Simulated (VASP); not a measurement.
Input of a VASP 6.6.1 run:

File INCAR:

```
SYSTEM = Bi
ALGO = Fast ; EDIFF = 1E-7
ENCUT = 520 ; GGA = PE
ISIF = 2 ; ISMEAR = 0
IVDW = 12 ; LASPH = .True.
LCHARG = .True. ; LELF = .True.
LREAL = .False. ; LVHAR = .True.
LWAVE = .False. ; NBANDS = 22
NELM = 60 ; PREC = Accurate
SIGMA = 0.1
```

File KPOINTS:

```
k-points
0
Gamma
  12 12 12
  0 0 0
```

File POSCAR:

```
Bi
1.0
    2.2333423223      1.2894207910      3.7607736647
   -2.2333423223      1.2894207910      3.7607736647
    0.0000000000     -2.5788415820      3.7607736647
Bi
2
Direct
    0.2400385589      0.2400385589      0.2400385589
    0.7599614411      0.7599614411      0.7599614411
```

Potentials or basis: VASP PAW PBE potentials, release 64 (Bi_d).

Launch:

```sh
$ cat potpaw_PBE.64/Bi_d/POTCAR > POTCAR
$ mpirun -np 1 vasp_std > vasp.out
```

Problem. Predict the band gap on the k mesh.

Solution. Zero (bands 15 and 16 overlap by 0.25 eV).

Problem. Estimate the pressure.

Solution. 2.9 GPa.

Stress tensor (GPa, compression positive):
```
2.88 0.00 0.00
0.00 2.88 0.00
0.00 0.00 2.79
```

Caveat: spin-orbit coupling is left out, which moves the levels of the heavy elements.

The PBE+D3(BJ) single point behind this (2 atoms in its input) took 8 min (wall time) on one MPI rank of virtual AMD Turin. The host was shared, so the time is rough.
